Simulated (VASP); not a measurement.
# TiO2 (I4_1/amd) in VASP: single point with LDA

Aim: the single point of TiO2 with LDA.

Program: VASP 6.6.1. These are calculated values, not measurements. Logs are shortened: lines on timing, memory, paths and dates and some standing lists are left out, and cuts for length are marked.

### 1 The cell of the first run

It takes space group I4_1/amd (No. 141, tetragonal). The conventional cell has a = 3.784 Å, b = 3.784 Å, c = 9.458 Å, α = 90.00°, β = 90.00°, γ = 90.00°. Within 2.6 Å of Ti (site symmetry -4m2) lie 6 O at 1.93 to 1.97 Å. O (site symmetry 2mm) has 3 Ti at 1.93 to 1.97 Å and 2 O at 2.46 Å within 2.6 Å.

### 2 Single point, LDA

Contents of INCAR:

```
PREC = Accurate
ENCUT = 600
EDIFF = 1E-6
ISMEAR = 0
SIGMA = 0.01
LREAL = F
LASPH = T
NELM = 120
ALGO = Normal
ISIF = 2
LWAVE = F
LCHARG = F
GGA = CA
NBANDS = 33
GGA_COMPAT = F
```

Contents of KPOINTS:

```
Automatic mesh
0
Gamma
  6 6 6
```

Contents of POSCAR:

```
TiO2
1.0
   -1.8921000000      1.8921000000      4.7287562000
    1.8921000000     -1.8921000000      4.7287562000
    1.8921000000      1.8921000000     -4.7287562000
Ti O
2 4
Direct
    0.0000000000      0.0000000000      0.0000000000
    0.7500000000      0.2500000000      0.5000000000
    0.2080106787      0.2080106787      0.0000000000
    0.9580106787      0.4580106787      0.5000000000
    0.5419893213      0.0419893213      0.5000000000
    0.7919893213      0.7919893213      0.0000000000
```

Potentials or basis: VASP PAW LDA potentials, release 64 (Ti_sv, O).

Command:

```sh
$ cat potpaw_LDA.64/Ti_sv/POTCAR potpaw_LDA.64/O/POTCAR > POTCAR
$ mpirun -np 1 vasp_std > vasp.out
```

OUTCAR:

```text
PREC = Accurate
   ENCUT = 600
   EDIFF = 1E-6
   ISMEAR = 0
   LREAL = F
   LASPH = T
   NELM = 120
   ISIF = 2
   GGA = CA

 ion  position               nearest neighbor table
   1  0.000  0.000  0.000-   5 1.93   4 1.93   5 1.93   4 1.93   3 1.97   6 1.97
   2  0.750  0.250  0.500-   6 1.93   3 1.93   6 1.93   3 1.93   4 1.97   5 1.97
   3  0.208  0.208  0.000-   2 1.93   2 1.93   1 1.97
   4  0.958  0.458  0.500-   1 1.93   1 1.93   2 1.97
   5  0.542  0.042  0.500-   1 1.93   1 1.93   2 1.97
   6  0.792  0.792  0.000-   2 1.93   2 1.93   1 1.97

  LATTYP: Found a body centered tetragonal cell.
 ALAT       =     3.7842000000
 C/A-ratio  =     2.4992105068

  Lattice vectors:

 A1 = (  -1.8921000000,   1.8921000000,   4.7287562000)
 A2 = (   1.8921000000,  -1.8921000000,   4.7287562000)
 A3 = (   1.8921000000,   1.8921000000,  -4.7287562000)

Analysis of symmetry for initial positions (statically):
=====================================================================
 Subroutine PRICEL returns:
 Original cell was already a primitive cell.

 Routine SETGRP: Setting up the symmetry group for a
 body centered tetragonal supercell.

 Subroutine GETGRP returns: Found 16 space group operations
 (whereof  8 operations were pure point group operations)
 out of a pool of 16 trial point group operations.

The static configuration has the point symmetry D_2d.
 The point group associated with its full space group is D_4h.

Analysis of symmetry for dynamics (positions and initial velocities):
=====================================================================
 Subroutine PRICEL returns:
 Original cell was already a primitive cell.

 Routine SETGRP: Setting up the symmetry group for a
 body centered tetragonal supercell.

 Subroutine GETGRP returns: Found 16 space group operations
 (whereof  8 operations were pure point group operations)
 out of a pool of 16 trial point group operations.

The dynamic configuration has the point symmetry D_2d.
 The point group associated with its full space group is D_4h.

 Subroutine INISYM returns: Found 16 space group operations
 (whereof  8 operations are pure point group operations),
 and found     1 'primitive' translations

----------------------------------------------------------------------------------------

                                     Primitive cell

  volume of cell :      67.7166

  direct lattice vectors                    reciprocal lattice vectors
    -1.892100000  1.892100000  4.728756200     0.000000000  0.264256646  0.105736050
     1.892100000 -1.892100000  4.728756200     0.264256646  0.000000000  0.105736050
     1.892100000  1.892100000 -4.728756200     0.264256646  0.264256646  0.000000000

  length of vectors
     5.433343356  5.433343356  5.433343356     0.284625521  0.284625521  0.373715333

  position of ions in fractional coordinates (direct lattice)
     0.000000000  0.000000000  0.000000000
     0.750000000  0.250000000  0.500000000
     0.208010679  0.208010679  0.000000000
     0.958010679  0.458010679  0.500000000
     0.541989321  0.041989321  0.500000000
     0.791989321  0.791989321  0.000000000

  ion indices of the primitive-cell ions
   primitive index   ion index
                 1           1
                 2           2
                 3           3
                 4           4
                 5           5
                 6           6

----------------------------------------------------------------------------------------

 KPOINTS: Automatic mesh

Automatic generation of k-mesh.
 Grid dimensions read from file:
 generate k-points for:    6    6    6

 Generating k-lattice:

  Cartesian coordinates                     Fractional coordinates (reciprocal lattice)
     0.000000000  0.044042774  0.017622675     0.166666667 -0.000000000  0.000000000
     0.044042774  0.000000000  0.017622675    -0.000000000  0.166666667  0.000000000
     0.044042774  0.044042774  0.000000000     0.000000000  0.000000000  0.166666667

  Length of vectors
     0.047437587  0.047437587  0.062285889

  Shift w.r.t. Gamma in fractional coordinates (k-lattice)
     0.000000000  0.000000000  0.000000000

 Subroutine IBZKPT returns following result:
 ===========================================

 Found     30 irreducible k-points:

 Following reciprocal coordinates:
            Coordinates               Weight
  0.000000  0.000000  0.000000      1.000000
  0.166667  0.000000 -0.000000      8.000000
  0.333333  0.000000 -0.000000      8.000000
  0.500000  0.000000 -0.000000      4.000000
  0.166667  0.166667 -0.000000      8.000000
  0.333333  0.166667 -0.000000     16.000000
[... 16 lines left out ...]
 -0.333333 -0.333333  0.166667      8.000000
 -0.166667 -0.333333  0.166667      8.000000
 [... further k-points ...]
   k-points           NKPTS =     30   k-points in BZ     NKDIM =     30   number of bands    NBANDS=     33
   number of dos      NEDOS =    301   number of ions     NIONS =      6
   total plane-waves  NPLWV = 110592
   dimension x,y,z NGX =    48 NGY =   48 NGZ =   48
   dimension x,y,z NGXF=    96 NGYF=   96 NGZF=   96
   ions per type =               2   4
   NGX,Y,Z   is equivalent  to a cutoff of  14.69, 14.69, 14.69 a.u.
   NGXF,Y,Z  is equivalent  to a cutoff of  29.37, 29.37, 29.37 a.u.
 SYSTEM =  unknown system
   PREC   = accura    normal or accurate (medium, high low for compatibility)
   ISTART =      0    job   : 0-new  1-cont  2-samecut
   ICHARG =      2    charge: 1-file 2-atom 10-const
   ISPIN  =      1    spin polarized calculation?
   LNONCOLLINEAR =      F non collinear calculations
   LSORBIT =      F    spin-orbit coupling
   LASPH  =      T    aspherical Exc in radial PAW
   ENCUT  =  600.0 eV  44.10 Ry    6.64 a.u.  10.85 10.85 10.85*2*pi/ulx,y,z
   NELM   =    120;   NELMIN=  2; NELMDL= -5     # of ELM steps
   EDIFF  = 0.1E-05   stopping-criterion for ELM
   LREAL  =      F    real-space projection
   EDIFFG = 0.1E-04   stopping-criterion for IOM
   NSW    =      0    number of steps for IOM
   IBRION =     -1    ionic relax: 0-MD 1-quasi-New 2-CG
   NFREE  =      0    steps in history (QN), initial steepest desc. (CG)
   ISIF   =      2    stress and relaxation
   ISYM   =      2    0-nonsym 1-usesym 2-fastsym
   POTIM  = 0.5000    time-step for ionic-motion
   TEBEG  =    0.0;   TEEND  =   0.0 temperature during run
   PSTRESS=    0.0 pullay stress
   NELECT =      48.0000    total number of electrons
   NUPDOWN=      -1.0000    fix difference up-down
   EMIN   =  10.00;   EMAX   =-10.00  energy-range for DOS
   EFERMI =   0.00;   METHOD = LEGACY
   ISMEAR =     0;   SIGMA  =   0.01  broadening in eV -4-tet -1-fermi 0-gaus
   EFERMI_NEDOS =   21; number of points for ismear=-14 and -15
   IALGO  =     38    algorithm
   IMIX   =      4    mixing-type and parameters
     AMIX     =   0.40;   BMIX     =  1.00
     AMIX_MAG =   1.60;   BMIX_MAG =  1.00
  volume/ion in A,a.u.               =      11.29        76.16
  Fermi-wavevector in a.u.,A,eV,Ry     =   1.459677  2.758390 28.989363  2.130658
  Thomas-Fermi vector in A             =   2.576216
   LORBIT       =      0    0 simple, 1 ext, 2 COOP (PROOUT), +10 PAW based schemes
   GGA     = CA    functional components
   LHFCALC =     F    Hartree Fock is set to
   AEXX    =    0.0000 exact exchange contribution
   IVDW    =     0    specifies the selected vdW correction
   LEPSILON=     F    determine dielectric tensor
   LRPA    =     F    only Hartree local field effects (RPA)
 non-spin polarized calculation
 Gauss-broadening in eV      SIGMA  =   0.01
  energy-cutoff  :      600.00
  volume of cell :       67.72
 maximum number of plane-waves:      2290
 NGX is ok and might be reduce to    48

 number of electron      47.9999996 magnetization

 Free energy of the ion-electron system (eV)
  ---------------------------------------------------
  ext. energy  EPLUGINS =         0.00000000
  ---------------------------------------------------
  free energy    TOTEN  =       -58.82735904 eV

  energy without entropy =      -58.82735904  energy(sigma->0) =      -58.82735904

 E-fermi :   3.1924     XC(G=0): -11.3728

 val. band max:        3.0935560198   @ k =   0.5000   0.5000  -0.0000
 cond. band min:       5.1392326920   @ k =   0.0000   0.0000   0.0000
 fundamental gap:      2.0456766722
 Fermi energy:         3.1924355915

 k-point     1 :       0.0000    0.0000    0.0000
  band No.  band energies     occupation
      1     -52.4972      2.00000
      2     -52.4286      2.00000
      3     -29.3954      2.00000
      4     -29.1298      2.00000
      5     -29.1298      2.00000
      6     -29.0504      2.00000
[... 25 lines left out ...]
     32       8.5078      0.00000
     33       8.6034      0.00000

 k-point     2 :       0.1667    0.0000   -0.0000
  band No.  band energies     occupation
      1     -52.4932      2.00000
      2     -52.4314      2.00000
      3     -29.3871      2.00000
      4     -29.1657      2.00000
      5     -29.1326      2.00000
      6     -29.0640      2.00000
[... 25 lines left out ...]
     32       8.7816      0.00000
     33       9.1289      0.00000

 k-point     3 :       0.3333    0.0000   -0.0000
  band No.  band energies     occupation
      1     -52.4838      2.00000
      2     -52.4385      2.00000
      3     -29.3705      2.00000
      4     -29.2341      2.00000
      5     -29.1373      2.00000
      6     -29.0836      2.00000
[... 25 lines left out ...]
     32       9.1501      0.00000
     33       9.6368      0.00000

 k-point     4 :       0.5000    0.0000   -0.0000
  band No.  band energies     occupation
      1     -52.4776      2.00000
      2     -52.4434      2.00000
      3     -29.3606      2.00000
      4     -29.2702      2.00000
      5     -29.1394      2.00000
      6     -29.0877      2.00000
[... 25 lines left out ...]
     32       9.2534      0.00000
     33       9.8296      0.00000

 k-point     5 :       0.1667    0.1667   -0.0000
  band No.  band energies     occupation
      1     -52.4874      2.00000
      2     -52.4360      2.00000
      3     -29.3688      2.00000
      4     -29.1911      2.00000
      5     -29.1524      2.00000
      6     -29.0729      2.00000
[... 604 lines left out ...]
 k-point    22 :      -0.1667    0.5000    0.1667
  band No.  band energies     occupation
      1     -52.4760      2.00000
      2     -52.4463      2.00000
      3     -29.3334      2.00000
      4     -29.2457      2.00000
      5     -29.1438      2.00000
      6     -29.0866      2.00000
[... 25 lines left out ...]
     32       9.2134      0.00000
     33       9.4330      0.00000

 k-point    23 :      -0.3333   -0.3333    0.1667
  band No.  band energies     occupation
      1     -52.4766      2.00000
      2     -52.4469      2.00000
      3     -29.3096      2.00000
      4     -29.2130      2.00000
      5     -29.1584      2.00000
      6     -29.0847      2.00000
[... 25 lines left out ...]
     32       9.2061      0.00000
     33       9.5998      0.00000

 k-point    24 :      -0.1667   -0.3333    0.1667
  band No.  band energies     occupation
      1     -52.4850      2.00000
      2     -52.4397      2.00000
      3     -29.3389      2.00000
      4     -29.1820      2.00000
      5     -29.1433      2.00000
      6     -29.0570      2.00000
[... 25 lines left out ...]
     32       8.9056      0.00000
     33       9.0414      0.00000

 [... further k-points ...]

------------------------ aborting loop because EDIFF is reached ----------------------------------------

  FORCE on cell =-STRESS in cart. coord.  units (eV):
  Direction    XX          YY          ZZ          XY          YZ          ZX
  --------------------------------------------------------------------------------------
  -------------------------------------------------------------------------------------
  Total       -2.2414805     -2.2414805     -1.0887538      0.0000000     -0.0000000      0.0000000
  in kB      -53.0335207    -53.0335207    -25.7599594      0.0000000     -0.0000000      0.0000000
  external PRESSURE =     -43.9423336 kB  Pullay stress =       0.0000000 kB

 VOLUME and BASIS-vectors are now :
 -----------------------------------------------------------------------------
  energy-cutoff  :      600.00
  volume of cell :       67.72
      direct lattice vectors                 reciprocal lattice vectors
    -1.892100000  1.892100000  4.728756200     0.000000000  0.264256646  0.105736050
     1.892100000 -1.892100000  4.728756200     0.264256646  0.000000000  0.105736050
     1.892100000  1.892100000 -4.728756200     0.264256646  0.264256646  0.000000000

 POSITION                                       TOTAL-FORCE (eV/Angst)
 -----------------------------------------------------------------------------------
      0.00000      0.00000      0.00000         0.000000      0.000000      0.000000
      0.00000      1.89210      2.36438         0.000000      0.000000      0.000000
      0.00000      0.00000      1.96726        -0.000000     -0.000000      0.036526
      0.00000      1.89210      4.33164        -0.000000     -0.000000      0.036526
      0.00000      1.89210      0.39711        -0.000000     -0.000000     -0.036526
      0.00000      0.00000      7.49025         0.000000      0.000000     -0.036526
 -----------------------------------------------------------------------------------
    total drift:                               -0.000000     -0.000000     -0.000000

  FREE ENERGIE OF THE ION-ELECTRON SYSTEM (eV)
  ---------------------------------------------------
  free  energy   TOTEN  =       -58.8273590406 eV

  energy  without entropy=      -58.8273590406  energy(sigma->0) =      -58.82735904
```

Run time: 3.4 min. Hardware: 1 thread of Intel Xeon 8481C, shared host; peak memory 0.29 GiB.

Results:

| Quantity | Value |
| --- | --- |
| Free energy | -58.8274 eV |
| Pressure | -4.4 GPa |
| Largest force | 0.037 eV/Å |
| Band gap on the k mesh | 2.05 eV (least direct gap 2.36 eV) |

Forces on the atoms (eV/Å):
```
Ti   0.000  0.000  0.000
Ti   0.000  0.000  0.000
O    0.000  0.000  0.037
O    0.000  0.000  0.037
O    0.000  0.000 -0.037
O    0.000  0.000 -0.037
```

Stress tensor (GPa, compression positive):
```
-5.30  0.00  0.00
 0.00 -5.30  0.00
 0.00  0.00 -2.58
```

Levels at points of the mesh, in eV from the valence-band top:
```
           k point  band 20  band 21  band 22  band 23  band 24  band 25  band 26  band 27  band 28  band 29
(0.00, 0.00, 0.00)    -0.71    -0.70    -0.70    -0.44    -0.44     2.05     2.84     3.99     3.99     4.03
(0.50, 0.00, 0.00)    -1.98    -1.98    -0.95    -0.78    -0.58     3.21     3.54     3.58     3.69     4.32
(0.50, 0.50, 0.00)    -2.65    -2.06    -2.06     0.00     0.00     3.35     3.35     3.85     3.85     4.93
(0.50, 0.50, 0.50)    -1.32    -1.22    -1.22    -0.08    -0.08     2.43     2.43     3.78     3.78     4.27
```

Caveat: the cell stands under tension.
